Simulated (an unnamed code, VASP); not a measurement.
# Y7Br3O2: VASP beside the unnamed code

```
O Br Y
1.0
     0.00000    4.67506    0.00000
     4.67506    0.00000    0.00000
     2.33753    2.33753  -12.51897
O Br Y
2 3 7
Direct
  0.09330 0.09330 0.81340
  0.90670 0.90670 0.18660
  0.31340 0.31340 0.37320
  0.68660 0.68660 0.62680
  0.50000 0.50000 0.00000
  0.59330 0.09330 0.81340
  0.09330 0.59330 0.81340
  0.40670 0.90670 0.18660
  0.90670 0.40670 0.18660
  0.00000 0.00000 0.00000
  0.18650 0.18650 0.62700
  0.81350 0.81350 0.37300
```

Alike in both runs: task single point; functional r2SCAN; k mesh 7 × 7 × 7; occupations fermi-dirac, width 0.0818 eV; no spin polarisation.

|  | VASP | unnamed code |
| --- | --- | --- |
| version | VASP 6.6.1 | unnamed code |
| potentials or method | VASP PAW PBE potentials, release 64 (O, Br, Y_sv) | PAW plane waves |
| plane-wave cutoff (eV) | 520 | 500 |
| valence electrons in the cell | 110 | 110 |

|  | VASP | unnamed code | unnamed code less VASP |
| --- | --- | --- | --- |
| pressure (GPa) | 2.2 | 2.1 | -0.06 |
| rms of the force components (eV/Å) | 0.339 | 0.335 | -0.0035 |

VASP's potentials were made for PBE, not for r2SCAN. The functional is the same, so the differences come from potentials, cutoffs and numerics.

Run times:

|  | VASP | unnamed code |
| --- | --- | --- |
| wall time | not given | 292 s |
| run on | 2 cores (one MPI rank each) | 1 thread |
| processor | AMD EPYC 9R45 (Zen 5) | Arm Neoverse V1 |
| launch command | `mpirun -np 2 vasp_std > vasp.out` | `dft run input.yaml --threads 1 --pin off --max-ram 2560MiB --backend cpu --events-out ev --progress --plain --runs-dir out` |

Each time is that of a single run on a host shared with other jobs, which can slow it. A time includes anything else that the run computed. The unnamed code was a development build. These times show the scale of the cost.
